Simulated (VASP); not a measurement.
SiGe:

```
Si Ge
1.0
     3.92528    0.00000    0.00000
     0.00000    3.93059    0.00000
     0.00000    0.00000    5.53686
Si Ge
2 2
Direct
  0.75000 0.00000 0.87999
  0.25000 0.00000 0.12001
  0.25000 0.50000 0.36938
  0.75000 0.50000 0.63062
```

Base run:

- Program: VASP 6.6.1
- Functional: PBE
- Potentials or basis: VASP PAW PBE potentials, release 64 (Si, Ge_d)
- Cutoff: 500 eV
- k mesh: 6 × 6 × 4
- Occupations: gaussian, width 0.01 eV
- Spin: no spin polarisation

Its results: band gap on the k mesh 0.37 eV (least direct gap 0.58 eV); pressure 2.1 GPa; largest force 0.082 eV/Å.

Task: The run is repeated on the same cell with these changes: functional from PBE to r2SCAN; cutoff from 500 eV to 550 eV; k mesh from 6 × 6 × 4 to 4 × 4 × 2. What comes out?

Result: Band gap on the k mesh 0.61 eV (least direct gap 0.79 eV); pressure 0.1 GPa; largest force 0.037 eV/Å.

Several settings changed at once.

Caveats: some runs use coarse meshes; semilocal functionals underestimate gaps, and a narrow one can read as zero; the PAW data sets were made with another functional, which shifts forces and pressure a little (at least some runs).

A k mesh can miss the band edges.

Wall-clock times with 4 atoms in the input: PBE single point, 83 s; r2SCAN single point, 2.6 min. They ran on one MPI rank of Intel Xeon 8481C. Launch command: `mpirun -np 1 vasp_std > vasp.out`. Each time covers all that its run computed. The hosts were shared with other jobs.
